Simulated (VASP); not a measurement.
# PaS2 (Fm-3m) in VASP: a series of runs, part 2 of 2

VASP 6.6.1. The steps go on from the part before.

### Step 3. Single point, PBE, collinear spin

This run uses another cell than the first one, of 22.90 Å³/atom.

Input file INCAR:

```
SYSTEM = PaS2
PREC = Accurate
ENCUT = 520
EDIFF = 1E-6
ISMEAR = 0
SIGMA = 0.05
LREAL = .FALSE.
LASPH = .TRUE.
NELM = 150
ALGO = Normal
ISIF = 2
LWAVE = .FALSE.
LCHARG = .FALSE.
ISPIN = 2
MAGMOM = 0.9 0 0
LORBIT = 11
LMAXMIX = 6
GGA = PE
NBANDS = 24
```

Input file KPOINTS:

```
Automatic mesh
0
G
  10 10 10
  0 0 0
```

Input file POSCAR:

```
PaS2
1.0
    0.0000000000      3.2507535905      3.2507535905
    3.2507535905      0.0000000000      3.2507535905
    3.2507535905      3.2507535905      0.0000000000
Pa S
1 2
Direct
    0.0000000000      0.0000000000      0.0000000000
    0.2500000000      0.2500000000      0.2500000000
    0.7500000000      0.7500000000      0.7500000000
```

Potentials or basis: VASP PAW PBE potentials, release 64 (Pa, S).

Command:

```
> cat potpaw_PBE.64/Pa/POTCAR potpaw_PBE.64/S/POTCAR > POTCAR
> mpirun -np 1 vasp_std > vasp.out
```

OUTCAR:

```text
SYSTEM = PaS2
   PREC = Accurate
   ENCUT = 520
   EDIFF = 1E-6
   ISMEAR = 0
   LREAL = .FALSE.
   LASPH = .TRUE.
   NELM = 150
   ISIF = 2
   ISPIN = 2
   LORBIT = 11
   GGA = PE

 ion  position               nearest neighbor table
   1  0.000  0.000  0.000-   3 2.82   3 2.82   3 2.82   2 2.82   2 2.82   2 2.82   3 2.82   2 2.82

   2  0.250  0.250  0.250-   1 2.82   1 2.82   1 2.82   1 2.82
   3  0.750  0.750  0.750-   1 2.82   1 2.82   1 2.82   1 2.82

  LATTYP: Found a face centered cubic cell.
 ALAT       =     6.5015071810

  Lattice vectors:

 A1 = (   0.0000000000,   3.2507535905,   3.2507535905)
 A2 = (   3.2507535905,   0.0000000000,   3.2507535905)
 A3 = (   3.2507535905,   3.2507535905,   0.0000000000)

Analysis of symmetry for initial positions (statically):
=====================================================================
 Subroutine PRICEL returns:
 Original cell was already a primitive cell.

 Routine SETGRP: Setting up the symmetry group for a
 face centered cubic supercell.

 Subroutine GETGRP returns: Found 48 space group operations
 (whereof 48 operations were pure point group operations)
 out of a pool of 48 trial point group operations.

The static configuration has the point symmetry O_h .

Analysis of symmetry for dynamics (positions and initial velocities):
=====================================================================
 Subroutine PRICEL returns:
 Original cell was already a primitive cell.

 Routine SETGRP: Setting up the symmetry group for a
 face centered cubic supercell.

 Subroutine GETGRP returns: Found 48 space group operations
 (whereof 48 operations were pure point group operations)
 out of a pool of 48 trial point group operations.

The dynamic configuration has the point symmetry O_h .

Analysis of structural, dynamic, and magnetic symmetry:
=====================================================================
 Subroutine PRICEL returns:
[... 159 lines left out ...]

 E-fermi :   8.4736     XC(G=0): -10.2160

 val. band max:        8.4528137629   @ k =   0.5000   0.3000   0.0000
 cond. band min:       8.4762313540   @ k =  -0.4000   0.4000   0.0000
 fundamental gap:      0.0234175911
 Fermi energy:         8.4736460724

 spin component 1

 k-point     1 :       0.0000    0.0000    0.0000
  band No.  band energies     occupation
      1     -34.4647      1.00000
      2     -10.9330      1.00000
      3     -10.9330      1.00000
      4     -10.9330      1.00000
      5      -6.2766      1.00000
      6      -3.9579      1.00000
[... 637 lines left out ...]
     23      12.7711      0.00000
     24      13.4933      0.00000

 [... further k-points ...]

 spin component 2

 k-point     1 :       0.0000    0.0000    0.0000
  band No.  band energies     occupation
      1     -33.9292      1.00000
      2     -10.5300      1.00000
      3     -10.5300      1.00000
      4     -10.5300      1.00000
      5      -6.2682      1.00000
      6      -3.9863      1.00000
[... 637 lines left out ...]
     23      12.9491      0.00000
     24      13.6538      0.00000

 [... further k-points ...]

------------------------ aborting loop because EDIFF is reached ----------------------------------------

  FORCE on cell =-STRESS in cart. coord.  units (eV):
  Direction    XX          YY          ZZ          XY          YZ          ZX
  --------------------------------------------------------------------------------------
  -------------------------------------------------------------------------------------
  Total       -0.0559121     -0.0559121     -0.0559121      0.0000000      0.0000000     -0.0000000
  in kB       -1.3038696     -1.3038696     -1.3038696      0.0000000      0.0000000     -0.0000000
  external PRESSURE =      -1.3038696 kB  Pullay stress =       0.0000000 kB

 VOLUME and BASIS-vectors are now :
 -----------------------------------------------------------------------------
  energy-cutoff  :      520.00
  volume of cell :       68.70
      direct lattice vectors                 reciprocal lattice vectors
     0.000000000  3.250753591  3.250753591    -0.153810489  0.153810489  0.153810489
     3.250753591  0.000000000  3.250753591     0.153810489 -0.153810489  0.153810489
     3.250753591  3.250753591  0.000000000     0.153810489  0.153810489 -0.153810489

 POSITION                                       TOTAL-FORCE (eV/Angst)
 -----------------------------------------------------------------------------------
      0.00000      0.00000      0.00000         0.000000      0.000000     -0.000000
      1.62538      1.62538      1.62538         0.000000      0.000000      0.000000
      4.87613      4.87613      4.87613        -0.000000     -0.000000     -0.000000
 -----------------------------------------------------------------------------------
    total drift:                                0.000000      0.000000      0.000000

  FREE ENERGIE OF THE ION-ELECTRON SYSTEM (eV)
  ---------------------------------------------------
  free  energy   TOTEN  =       -22.5417472851 eV

  energy  without entropy=      -22.5370987629  energy(sigma->0) =      -22.53942302

 total charge

# of ion       s       p       d       f       tot
--------------------------------------------------
    1        2.128   5.896   0.952   1.551  10.527
    2        1.333   2.448   0.000   0.000   3.781
    3        1.333   2.448   0.000   0.000   3.781
--------------------------------------------------
tot          4.795  10.792   0.952   1.551  18.090

 magnetization (x)

# of ion       s       p       d       f       tot
--------------------------------------------------
    1        0.014   0.012   0.054   0.853   0.934
    2       -0.003  -0.034   0.000   0.000  -0.037
    3       -0.003  -0.034   0.000   0.000  -0.037
--------------------------------------------------
tot          0.008  -0.055   0.054   0.853   0.860
```

stdout:

```text
POSCAR found type information on POSCAR PaS
 POSCAR found :  2 types and       3 ions
 scaLAPACK will be used
 LDA part: xc-table for (Slater+PW92), standard interpolation
 POSCAR, INCAR and KPOINTS ok, starting setup
 FFT: planning ... GRIDC
 FFT: planning ... GRID_SOFT
 FFT: planning ... GRID
 WAVECAR not read
 entering main loop
```

Run time: 2.5 min. Hardware: 1 thread of Intel Xeon Platinum 8488C (Sapphire Rapids), shared host; peak memory 0.32 GiB.

Results:

```yaml
Free_energy: -22.5417 eV
Pressure: -0.1 GPa
Band_gap_on_the_k_mesh: zero (filled and empty bands overlap)
Net_moment: 1.00 μB per cell
Site_moments: Pa +0.93; S -0.04 μB
Valence_electrons_inside_the_program's_atomic_spheres: Pa 10.53; S 3.78
```

Caveat: spin-orbit coupling is left out, which moves the levels of the heavy elements.

The gap in the log of VASP goes by the Fermi energy; the results here count the filled bands.